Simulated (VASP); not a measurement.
# ZnO (P6_3mc) in VASP: single point with PBE

Aim: the single point of ZnO with PBE.

Program: VASP 6.6.1. These are calculated values, not measurements. Logs are shortened: lines on timing, memory, paths and dates and some standing lists are left out, and cuts for length are marked.

### Step 1. The cell of the first run

Symmetry: P6_3mc, No. 186, hexagonal system. Conventional cell: a = 3.249 Å, b = 3.249 Å, c = 5.206 Å, α = 90.00°, β = 90.00°, γ = 120.00°. Within 2.6 Å of Zn (site symmetry 3m) lie 4 O at 1.97 to 1.98 Å. Within 2.6 Å of O (site symmetry 3m) lie 4 Zn at 1.97 to 1.98 Å.

### Step 2. Single point, PBE

Contents of INCAR:

```
PREC = Accurate ; ENCUT = 600
EDIFF = 1E-6 ; ISMEAR = 0
SIGMA = 0.01 ; LREAL = False
LASPH = True ; NELM = 120
ALGO = Normal ; ISIF = 2
LWAVE = False ; LCHARG = True
GGA = PE ; LELF = True
LVHAR = True ; NBANDS = 26
GGA_COMPAT = False
```

Contents of KPOINTS:

```
regular mesh
0
Gamma
  6 6 4
```

Contents of POSCAR:

```
ZnO
1.0
    3.2493080000      0.0000000000      0.0000000000
   -1.6246540000      2.8139832700      0.0000000000
    0.0000000000      0.0000000000      5.2057090000
Zn O
2 2
Direct
    0.3333333333      0.6666666667      0.5000000000
    0.6666666667      0.3333333333      0.0000000000
    0.6666666667      0.3333333333      0.3790100000
    0.3333333333      0.6666666667      0.8790100000
```

Potentials or basis: VASP PAW PBE potentials, release 64 (Zn, O).

Started as:

```
> cat potpaw_PBE.64/Zn/POTCAR potpaw_PBE.64/O/POTCAR > POTCAR
> mpirun -np 1 vasp_std > vasp.out
```

OUTCAR:

```text
PREC = Accurate
   ENCUT = 600
   EDIFF = 1E-6
   ISMEAR = 0
   LREAL = False
   LASPH = True
   NELM = 120
   ISIF = 2
   GGA = PE

 ion  position               nearest neighbor table
   1  0.333  0.667  0.500-   4 1.97   3 1.98   3 1.98   3 1.98
   2  0.667  0.333  0.000-   3 1.97   4 1.98   4 1.98   4 1.98
   3  0.667  0.333  0.379-   2 1.97   1 1.98   1 1.98   1 1.98
   4  0.333  0.667  0.879-   1 1.97   2 1.98   2 1.98   2 1.98

  LATTYP: Found a hexagonal cell.
 ALAT       =     3.2493080000
 C/A-ratio  =     1.6020977390

  Lattice vectors:

 A1 = (   3.2493080000,   0.0000000000,   0.0000000000)
 A2 = (  -1.6246540000,   2.8139832700,   0.0000000000)
 A3 = (   0.0000000000,   0.0000000000,   5.2057090000)

Analysis of symmetry for initial positions (statically):
=====================================================================
 Subroutine PRICEL returns:
 Original cell was already a primitive cell.

 Routine SETGRP: Setting up the symmetry group for a
 hexagonal supercell.

 Subroutine GETGRP returns: Found 12 space group operations
 (whereof  6 operations were pure point group operations)
 out of a pool of 24 trial point group operations.

The static configuration has the point symmetry C_3v.
 The point group associated with its full space group is C_6v.

Analysis of symmetry for dynamics (positions and initial velocities):
=====================================================================
 Subroutine PRICEL returns:
 Original cell was already a primitive cell.

 Routine SETGRP: Setting up the symmetry group for a
 hexagonal supercell.

 Subroutine GETGRP returns: Found 12 space group operations
 (whereof  6 operations were pure point group operations)
 out of a pool of 24 trial point group operations.

The dynamic configuration has the point symmetry C_3v.
 The point group associated with its full space group is C_6v.

 Subroutine INISYM returns: Found 12 space group operations
 (whereof  6 operations are pure point group operations),
 and found     1 'primitive' translations

----------------------------------------------------------------------------------------

                                     Primitive cell

  volume of cell :      47.5984

  direct lattice vectors                    reciprocal lattice vectors
     3.249308000  0.000000000  0.000000000     0.307757836  0.177684070  0.000000000
    -1.624654000  2.813983270  0.000000000     0.000000000  0.355368140  0.000000000
     0.000000000  0.000000000  5.205709000     0.000000000  0.000000000  0.192096792

[... 84 lines left out ...]
   LREAL  =      F    real-space projection
   EDIFFG = 0.1E-04   stopping-criterion for IOM
   NSW    =      0    number of steps for IOM
   IBRION =     -1    ionic relax: 0-MD 1-quasi-New 2-CG
   NFREE  =      0    steps in history (QN), initial steepest desc. (CG)
   ISIF   =      2    stress and relaxation
   ISYM   =      2    0-nonsym 1-usesym 2-fastsym
   POTIM  = 0.5000    time-step for ionic-motion
   TEBEG  =    0.0;   TEEND  =   0.0 temperature during run
   PSTRESS=    0.0 pullay stress
   NELECT =      36.0000    total number of electrons
   NUPDOWN=      -1.0000    fix difference up-down
   EMIN   =  10.00;   EMAX   =-10.00  energy-range for DOS
   EFERMI =   0.00;   METHOD = LEGACY
   ISMEAR =     0;   SIGMA  =   0.01  broadening in eV -4-tet -1-fermi 0-gaus
   EFERMI_NEDOS =   21; number of points for ismear=-14 and -15
   IALGO  =     38    algorithm
   IMIX   =      4    mixing-type and parameters
     AMIX     =   0.40;   BMIX     =  1.00
     AMIX_MAG =   1.60;   BMIX_MAG =  1.00
  volume/ion in A,a.u.               =      11.90        80.30
  Fermi-wavevector in a.u.,A,eV,Ry     =   1.491574  2.818667 30.270160  2.224794
  Thomas-Fermi vector in A             =   2.604212
   LORBIT       =      0    0 simple, 1 ext, 2 COOP (PROOUT), +10 PAW based schemes
   GGA     = PE    functional components
   LHFCALC =     F    Hartree Fock is set to
   AEXX    =    0.0000 exact exchange contribution
   IVDW    =     0    specifies the selected vdW correction
   LEPSILON=     F    determine dielectric tensor
   LRPA    =     F    only Hartree local field effects (RPA)
 non-spin polarized calculation
 Gauss-broadening in eV      SIGMA  =   0.01
  energy-cutoff  :      600.00
  volume of cell :       47.60
 maximum number of plane-waves:      1616
 NGX is ok and might be reduce to    28

 number of electron      36.0000008 magnetization

 Free energy of the ion-electron system (eV)
  ---------------------------------------------------
  ext. energy  EPLUGINS =         0.00000000
  ---------------------------------------------------
  free energy    TOTEN  =       -17.82404397 eV

  energy without entropy =      -17.82404397  energy(sigma->0) =      -17.82404397

 E-fermi :   1.3003     XC(G=0): -10.9105

 val. band max:        1.2010653483   @ k =   0.0000   0.0000   0.0000
 cond. band min:       1.9909021972   @ k =   0.0000   0.0000   0.0000
 fundamental gap:      0.7898368489
 Fermi energy:         1.3003221716

 k-point     1 :       0.0000    0.0000    0.0000
  band No.  band energies     occupation
      1     -16.8873      2.00000
      2     -16.1559      2.00000
      3      -4.4870      2.00000
      4      -4.4870      2.00000
      5      -4.4479      2.00000
      6      -4.4260      2.00000
[... 598 lines left out ...]
     25      16.9426      0.00000
     26      16.9449      0.00000

------------------------ aborting loop because EDIFF is reached ----------------------------------------

  FORCE on cell =-STRESS in cart. coord.  units (eV):
  Direction    XX          YY          ZZ          XY          YZ          ZX
  --------------------------------------------------------------------------------------
  -------------------------------------------------------------------------------------
  Total        1.5546183      1.5546183      2.0698995      0.0000000      0.0000000      0.0000000
  in kB       52.3289566     52.3289565     69.6734903      0.0000000      0.0000000      0.0000000
  external PRESSURE =      58.1104678 kB  Pullay stress =       0.0000000 kB

 VOLUME and BASIS-vectors are now :
 -----------------------------------------------------------------------------
  energy-cutoff  :      600.00
  volume of cell :       47.60
      direct lattice vectors                 reciprocal lattice vectors
     3.249308000  0.000000000  0.000000000     0.307757836  0.177684070  0.000000000
    -1.624654000  2.813983270  0.000000000     0.000000000  0.355368140  0.000000000
     0.000000000  0.000000000  5.205709000     0.000000000  0.000000000  0.192096792

 POSITION                                       TOTAL-FORCE (eV/Angst)
 -----------------------------------------------------------------------------------
     -0.00000      1.87599      2.60285        -0.000000     -0.000000     -0.074018
      1.62465      0.93799      0.00000         0.000000      0.000000     -0.074018
      1.62465      0.93799      1.97302        -0.000000      0.000000      0.074018
     -0.00000      1.87599      4.57587         0.000000     -0.000000      0.074018
 -----------------------------------------------------------------------------------
    total drift:                                0.000000      0.000000     -0.001364

  FREE ENERGIE OF THE ION-ELECTRON SYSTEM (eV)
  ---------------------------------------------------
  free  energy   TOTEN  =       -17.8240439671 eV

  energy  without entropy=      -17.8240439671  energy(sigma->0) =      -17.82404397
```

stdout:

```text
POSCAR found type information on POSCAR ZnO
 POSCAR found :  2 types and       4 ions
 scaLAPACK will be used
 LDA part: xc-table for (Slater+PW92), standard interpolation
 POSCAR, INCAR and KPOINTS ok, starting setup
 FFT: planning ... GRIDC
 FFT: planning ... GRID_SOFT
 FFT: planning ... GRID
 WAVECAR not read
 entering main loop
```

Run time: 52 s. Hardware: 1 thread of Intel Xeon (Emerald Rapids), shared host; peak memory 0.18 GiB.

What came out:

| Property | Result |
| --- | --- |
| Free energy | -17.8240 eV |
| Pressure | 5.8 GPa |
| Largest force | 0.074 eV/Å |
| Band gap on the k mesh | 0.79 eV |

Forces in eV/Å, atoms in the order of the input:
```
Zn   0.000  0.000 -0.074
Zn   0.000  0.000 -0.074
O    0.000  0.000  0.074
O    0.000  0.000  0.074
```

Stress tensor (GPa, compression positive):
```
5.23 0.00 0.00
0.00 5.23 0.00
0.00 0.00 6.97
```

Caveat: the cell stands under pressure; semilocal functionals underestimate gaps, and a narrow one can read as zero.
